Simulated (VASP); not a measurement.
Set up this calculation in VASP 6.6.1, as the native input.

- Task: single point
- Functional: LDA
- Potentials or basis: VASP PAW LDA potentials, release 64 (Be, H)
- Cutoff: 520 eV
- k mesh: 5 × 6 × 4
- Occupations: gaussian, width 0.15 eV
- Spin: no spin polarisation
- Dipole correction: no
- Further INCAR settings: LREAL = Auto; ALGO = Normal; EDIFF = 1e-06; NBANDS = 30

The structure of Be16H (a cell with a defect) lies in POSCAR:

```
Be16H
1.0
   -2.2900000000     -3.9663960000      0.0000000000
    3.4350000000     -1.9831980000      0.0000000000
    0.0000000000      0.0000000000      7.1768600000
Be H
16 1
Direct
    0.7454461413      0.5047349821      0.0062230558
    0.4940804679      0.3410754793      0.2519353868
    0.7479480136      0.5257548620      0.4880720817
    0.4749340596      0.3333764182      0.7597428402
    0.4954023355      0.0035095628     -0.0005675184
    0.2465745993      0.8379836484      0.2481157498
    0.4907782639     -0.0030374893      0.4966713855
    0.2454702256      0.8346599175      0.7479542585
    0.2450347557      0.5103908561      0.0038437422
   -0.0008695220      0.3409527786      0.2510168792
    0.2462723529      0.5095972891      0.4978210527
    0.0129356724      0.3352383376      0.7573325939
   -0.0035011701      0.0047680700     -0.0015120819
    0.7468866069      0.8516239679      0.2449575441
    0.0026444584     -0.0018964164      0.4961671260
    0.7455339551      0.8474968725      0.7495110675
    0.7422779099      0.3518493198      0.6634960136
```

These files were run (other wordings do the same):

INCAR

```
PREC = Accurate
ENCUT = 520
EDIFF = 1E-6
ISMEAR = 0
SIGMA = 0.15
LREAL = Auto
LASPH = True
NELM = 100
ALGO = Normal
ISIF = 2
LWAVE = False
LCHARG = False
GGA = CA
NBANDS = 30
```

KPOINTS

```
Automatic mesh
0
Gamma
  5 6 4
```

Potentials or basis: VASP PAW LDA potentials, release 64 (Be, H).

Command:

```sh
$ cat potpaw_LDA.64/Be/POTCAR potpaw_LDA.64/H/POTCAR > POTCAR
$ mpirun -np 1 vasp_std > vasp.out
```

It gave:

```json
{"Pressure": "-4.2 GPa", "Largest force": "0.047 eV/Å", "Band gap on the k mesh": "zero (an odd number of electrons rules out a gap without spin polarisation)"}
```

It took 4.2 min on 1 thread of Intel(R) Xeon(R) Platinum 8559C (Emerald Rapids), with other jobs on the host, peak memory 0.28 GiB.
